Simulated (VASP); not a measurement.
Set up this calculation in VASP 6.6.1, as the native input.

| Quantity | Value |
| --- | --- |
| Task | single point |
| Functional | r2SCAN |
| Potentials or basis | VASP PAW PBE potentials, release 64 (Ba_sv, Al, Ge_d, H) |
| Cutoff | 550 eV |
| k mesh | 6 × 6 × 6 |
| Occupations | gaussian, width 0.05 eV |
| Spin | no spin polarisation |
| Dipole correction | no |
| Further INCAR settings | ALGO = Normal; EDIFF = 1e-06; NBANDS = 22 |

BaAlGeH:

```
CELL_PARAMETERS angstrom
4.34484 0.00000 0.00000
-2.17242 3.76274 0.00000
0.00000 0.00000 5.21606
ATOMIC_POSITIONS crystal
Ba 0.00000 0.00000 0.00000
Al 0.66667 0.33333 0.53950
Ge 0.33333 0.66667 0.45510
H 0.66667 0.33333 0.87030
```

These files were run (other wordings do the same):

POSCAR

```
BaAlGeH
1.0
    4.3448392139      0.0000000000      0.0000000000
   -2.1724196070      3.7627411346      0.0000000000
    0.0000000000      0.0000000000      5.2160600000
Ba Al Ge H
1 1 1 1
Direct
    0.0000000000      0.0000000000      0.0000000000
    0.6666666667      0.3333333333      0.5395000000
    0.3333333333      0.6666666667      0.4551000000
    0.6666666667      0.3333333333      0.8703000000
```

INCAR.step1

```
SYSTEM = BaAlGeH
ALGO = Normal
EDIFF = 1E-5
ENCUT = 550
GGA = PE
GGA_COMPAT = .FALSE.
ISMEAR = 0
LASPH = .TRUE.
LCHARG = .FALSE.
LREAL = .FALSE.
LWAVE = .TRUE.
NBANDS = 22
NELM = 120
PREC = Accurate
SIGMA = 0.05
```

INCAR.step2

```
SYSTEM = BaAlGeH
ALGO = Normal
EDIFF = 1E-6
ENCUT = 550
GGA_COMPAT = .FALSE.
ISIF = 2
ISMEAR = 0
ISTART = 1
LASPH = .TRUE.
LCHARG = .FALSE.
LMIXTAU = .TRUE.
LREAL = .FALSE.
LWAVE = .FALSE.
METAGGA = R2SCAN
NBANDS = 22
NELM = 120
PREC = Accurate
SIGMA = 0.05
```

KPOINTS

```
k-points
0
G
  6 6 6
  0 0 0
```

Potentials or basis: VASP PAW PBE potentials, release 64 (Ba_sv, Al, Ge_d, H).

The run is started by

```bash
$ cat potpaw_PBE.64/Ba_sv/POTCAR potpaw_PBE.64/Al/POTCAR potpaw_PBE.64/Ge_d/POTCAR potpaw_PBE.64/H/POTCAR > POTCAR
$ cp INCAR.step1 INCAR
$ mpirun -np 1 vasp_std > vasp.out
$ cp INCAR.step2 INCAR
$ mpirun -np 1 vasp_std > vasp.out
```

Results of the run:

```yaml
Pressure: 0.7 GPa
Largest_force: 0.068 eV/Å
Band_gap_on_the_k_mesh: 1.04 eV (least direct gap 1.51 eV)
```

Caveat: the PAW data sets were made with another functional, which shifts forces and pressure a little; spin-orbit coupling is left out, which moves the levels of the heavy elements.

Wall time 4.9 min on 1 thread of Intel Xeon 8481C, with other jobs on the host, peak memory 0.29 GiB.
